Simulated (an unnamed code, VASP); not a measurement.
## YCuBP: VASP beside the unnamed code

```xyz
4
Lattice="3.7605 0.0000 0.0000 0.0000 3.7605 0.0000 0.0000 0.0000 5.1933" Properties=species:S:1:pos:R:3 pbc="T T T"
Y     0.0000    0.0000    2.5967
Cu    0.0000    0.0000    0.0000
B     1.8802    1.8802    0.0000
P     1.8802    1.8802    2.5967
```

Alike in both runs: functional PBE; k mesh 4 × 4 × 4; occupations gaussian, width 0.1 eV; no spin polarisation.

The unnamed code relaxed the structure, and its values are those at the end. VASP's run is a single point on that final structure, the one shown.

|  | VASP | unnamed code |
| --- | --- | --- |
| version | VASP 6.6.1 | unnamed code |
| potentials or method | VASP PAW PBE potentials, release 64 (Y_sv, Cu, B, P) | scalar-relativistic, plane waves, PAW |
| plane-wave cutoff (eV) | 520 | 420 |
| valence electrons in the cell | 30 | 38 |

The unnamed code gave:

- gap on the k mesh at the Fermi level (eV): none
- pressure (GPa): 0.0

**Question.** Which values does VASP return?

**Answer.** gap on the k mesh at the Fermi level (eV): none; pressure (GPa): 0.1.

A gap of «none» marks a metal or a gap that the smearing closes. VASP's potentials hold 30 valence electrons a cell and the unnamed code's 38, so a difference there can come from the potentials and not from the codes.

The k mesh is coarse, so the values compare programs but aren't converged.

How long it took:

- unnamed code: 19 s of wall time on 1 thread of an Arm Neoverse V1, started by `dft run input.yaml --threads 1 --pin off --max-ram 2048MiB --backend cpu --events-out ev --progress --plain --runs-dir out`.

Each run was timed once on a host shared with other jobs, which can slow it. The unnamed code's time covers its whole relaxation, of 6 steps. The unnamed code was a development build. These times show the scale of the cost.
